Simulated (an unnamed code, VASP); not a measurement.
## Two plane-wave programs on CuO

File INCAR:

```
  PREC = Accurate
  ENCUT = 600
  EDIFF = 1E-6
  ISMEAR = 0
  SIGMA = 0.05
  LREAL = False
  LASPH = True
  NELM = 200
  ALGO = Normal
  ISIF = 2
  LWAVE = False
  LCHARG = False
  ISPIN = 2
  MAGMOM = 0.06 0.06 0.03 0.03
  LORBIT = 11
  LMAXMIX = 4
  LDAU = True
  LDAUTYPE = 2
  LDAUL = 2 -1
  LDAUU = 2 0
  LDAUJ = 0 0
  LDAUPRINT = 1
  GGA = PS
  NBANDS = 29
  GGA_COMPAT = False
```

Contents of KPOINTS:

```
regular mesh
0
Gamma
  7 7 4
```

Contents of POSCAR:

```
CuO
1.0
    2.3446497600     -1.7133998200      0.0000000000
    2.3446497600      1.7133998200      0.0000000000
   -0.8605499100      0.0000000000      5.0594394800
Cu O
2 2
Direct
    0.0032000000      0.4968000000      0.0000000000
    0.4968000000      0.0032000000      0.5000000000
    0.5714000000      0.4056000000      0.2537000000
    0.4056000000      0.5714000000      0.7537000000
```

Input for the unnamed code:

```yaml
crystal:
  lattice:
    - [2.34464976, -1.71339982, 0.0]
    - [2.34464976, 1.71339982, 0.0]
    - [-0.86054991, 0.0, 5.05943948]
  atoms:
    - { symbol: Cu, position: [0.0032, 0.4968, 0.0], spin: 0.5 }
    - { symbol: Cu, position: [0.4968, 0.0032, 0.5], spin: 0.5 }
    - { symbol: O, position: [0.5714, 0.4056, 0.2537] }
    - { symbol: O, position: [0.4056, 0.5714, 0.7537] }
basis:
  ecutwfc: 420
  ecutrho_ratio: 4
kpoints:
  mp_grid: { grid: [7, 7, 4] }
hamiltonian:
  xc: pbesol
  hubbard:
    sites: [{ site: 0, l: d, u_eff: 2.0 }, { site: 1, l: d, u_eff: 2.0 }]
scf:
  occupations: { method: gaussian, width: 0.05 }
  lower_state_search: "off"
  max_iter: 150
output:
  forces: true
  stress: true
  eigenvalues: true
  populations: true
  hubbard: { sites: [{ site: 0, l: d }, { site: 1, l: d }] }
magnetization:
  spin_polarized: true
  initial_magnetization: 1.0
  spin_locking: { lock_magnetization: soft, n_iters: 12 }
```

Alike in both runs: task single point; functional PBEsol; k mesh 7 × 7 × 4; occupations gaussian, width 0.05 eV; collinear spin; Hubbard terms Cu d U = 2.0 eV.

|  | VASP | unnamed code |
| --- | --- | --- |
| version | VASP 6.6.1 | unnamed code |
| potentials or method | VASP PAW PBE potentials, release 64 (Cu, O) | scalar-relativistic, plane waves, PAW |
| plane-wave cutoff (eV) | 600 | 420 |
| valence electrons in the cell | 34 | 50 |

|  | VASP | unnamed code | unnamed code less VASP |
| --- | --- | --- | --- |
| gap on the k mesh at the Fermi level (eV) | none | none | - |
| pressure (GPa) | -3.7 | -1.9 | +1.87 |
| traceless stress, the component that is largest in VASP (GPa) | 1.91 | 1.77 | -0.140 |
| rms of the force components (eV/Å) | 0.417 | 0.436 | +0.0187 |
| net moment per atom (μB) | 0.06 | 0.05 | -0.009 |
| size of the moment on the site where the two differ most (μB) | 0.08 | 0.06 | -0.013 |

VASP's potentials were made for PBE, not for PBEsol. Site moments also hang on the region over which each program counts them. The programs project onto different local orbitals, so the same U acts differently, and such runs can settle in different states. Atom by atom the forces differ by 0.019 eV/Å (rms over components). A gap of «none» marks a metal or a gap that the smearing closes. VASP's potentials hold 34 valence electrons a cell and the unnamed code's 50, so a difference there can come from the potentials and not from the codes. The unnamed code's warnings: filled band counts differ across k points, stress scf threshold loose.

How long it took:

|  | unnamed code | VASP |
| --- | --- | --- |
| wall time | 28 s | not given |
| run on | 2 threads | 1 core |
| processor | AMD EPYC 9R45 (Zen 5) | virtual AMD Turin |
| launch command | `dft run input.yaml --threads 2 --pin off --max-ram 3072MiB --backend cpu --events-out ev --progress --plain --runs-dir out` | `mpirun -np 1 vasp_std > vasp.out` |

Each time is that of a single run on a shared host, so it is rough. A run may also have computed things that aren't shown. The unnamed code was a development build. These times show the scale of the cost.
